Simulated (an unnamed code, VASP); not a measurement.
Ge3Pd: VASP beside the unnamed code

```
Ge Pd
1.0
     3.82204    0.00000    0.00000
     0.00000    3.82204    0.00000
     0.00000    0.00000    5.10202
Ge Pd
3 1
Direct
  0.50000 0.00000 0.12734
  0.00000 0.50000 0.12734
  0.00000 0.00000 0.63995
  0.50000 0.50000 0.51066
```

Alike in both runs: functional PBE; k mesh 6 × 6 × 4; occupations gaussian, width 0.1 eV; no spin polarisation.

The unnamed code relaxed the structure, and its values are those at the end. VASP's run is a single point on that final structure, the one shown.

```csv
,VASP,unnamed code
version,VASP 6.6.1,unnamed code
potentials or method,"VASP PAW PBE potentials, release 64 (Ge_d, Pd)","scalar-relativistic, plane waves, PAW"
plane-wave cutoff (eV),520,420
valence electrons in the cell,52,60
```

The unnamed code gave:

- gap on the k mesh at the Fermi level (eV): none
- pressure (GPa): 0.1
- rms of the force components (eV/Å): 0.016

Estimate VASP's values.

gap on the k mesh at the Fermi level (eV): none; pressure (GPa): 0.2; rms of the force components (eV/Å): 0.019.

A gap of «none» marks a metal or a gap that the smearing closes. With one functional, cell and mesh, what is left measures potentials, basis and numerics. VASP's potentials hold 52 valence electrons a cell and the unnamed code's 60, so a difference there can come from the potentials and not from the codes.

Run times:

|  | VASP | unnamed code |
| --- | --- | --- |
| wall time | not given | 68 s |
| run on | 1 core | 1 thread |
| processor | Intel Xeon 6975P-C (Granite Rapids) | Arm Neoverse V1 |
| launch command | `mpirun -np 1 vasp_std > vasp.out` | `dft run input.yaml --threads 1 --pin off --max-ram 2560MiB --backend cpu --events-out ev --progress --plain --runs-dir out` |

Each time is that of a single run on a shared host, so it is rough. The unnamed code's time covers its whole relaxation, of 8 steps. The unnamed code was a development build. These times show the scale of the cost.
